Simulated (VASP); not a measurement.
BN:

```
B N
1.0
     2.50084    0.00000    0.00000
    -1.25042    2.16579    0.00000
     0.00000    0.00000    6.89314
B N
2 2
Direct
  0.33333 0.66667 0.25000
  0.66667 0.33333 0.75000
  0.66667 0.33333 0.25000
  0.33333 0.66667 0.75000
```

Base run:

- Program: VASP 6.6.1
- Functional: r2SCAN
- Potentials or basis: VASP PAW PBE potentials, release 64 (B, N)
- Cutoff: 660 eV
- k mesh: 9 × 9 × 4
- Occupations: gaussian, width 0.01 eV
- Spin: no spin polarisation

Its results: band gap on the k mesh 5.06 eV (least direct gap 5.37 eV); pressure 0.4 GPa.

Q: The run is repeated on the same cell with these changes: functional from r2SCAN to LDA; potentials or basis from VASP PAW PBE potentials, release 64 (B, N) to VASP PAW LDA potentials, release 64 (B, N); cutoff from 660 eV to 600 eV. What comes out?

A: Band gap on the k mesh 4.26 eV (least direct gap 4.52 eV); pressure -3.5 GPa.

Caveats: the PAW data sets were made with another functional, which shifts forces and pressure a little (at least some runs); the cell stands under tension (at least some runs).

A k mesh can miss the band edges.

Wall time of the runs with 4 atoms in the input: LDA single point, 13 s on one MPI rank of Intel Xeon 8481C; r2SCAN single point, 1.7 min on one MPI rank of Intel Xeon (Emerald Rapids). Launch command: `mpirun -np 1 vasp_std > vasp.out`. This isn't a like-for-like benchmark. The hosts were shared, so the times are rough.
